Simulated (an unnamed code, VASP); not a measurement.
# W: VASP beside the unnamed code

```
W
1.0
    -1.59944    1.59944    1.59944
     1.59944   -1.59944    1.59944
     1.59944    1.59944   -1.59944
W
1
Direct
  0.00000 0.00000 0.00000
```

Change from the starting cell: equal engineering shear yz, xz and xy +0.0000, equal normal strain along x, y and z +0.0200.

Alike in both runs: task single point; functional LDA; k mesh 20 × 20 × 20; occupations gaussian, width 0.15 eV; no spin polarisation.

```csv
,VASP,unnamed code
version,VASP 6.6.1,unnamed code
potentials or method,"VASP PAW LDA potentials, release 64 (W_sv), cutoff 520 eV","scalar-relativistic, plane waves, PAW"
valence electrons in the cell,14,14
```

VASP gave:

* gap on the k mesh at the Fermi level (eV): none
* pressure (GPa): -16.3

Problem. Estimate the unnamed code's values.

Solution. gap on the k mesh at the Fermi level (eV): none; pressure (GPa): -17.8.

LDA's correlation is that of Perdew and Zunger in VASP and of Perdew and Wang (1992) in the unnamed code. A gap of «none» marks a metal or a gap that the smearing closes.

Neither program's run includes spin-orbit coupling.

Time and hardware:

|  | VASP | unnamed code |
| --- | --- | --- |
| wall time | not given | 2.9 s |
| run on | 1 core | 1 thread |
| processor | Intel Xeon Platinum 8375C (Ice Lake) | Arm Neoverse V1 |
| launch command | `mpirun -np 1 vasp_std > vasp.out` | `dft run input.yaml --threads 1 --pin off --max-ram 2048MiB --backend cpu --events-out ev --progress --plain --runs-dir out` |

Each time is that of a single run on a shared host, so it is rough. A run may also have computed things that aren't shown. The unnamed code was a development build.
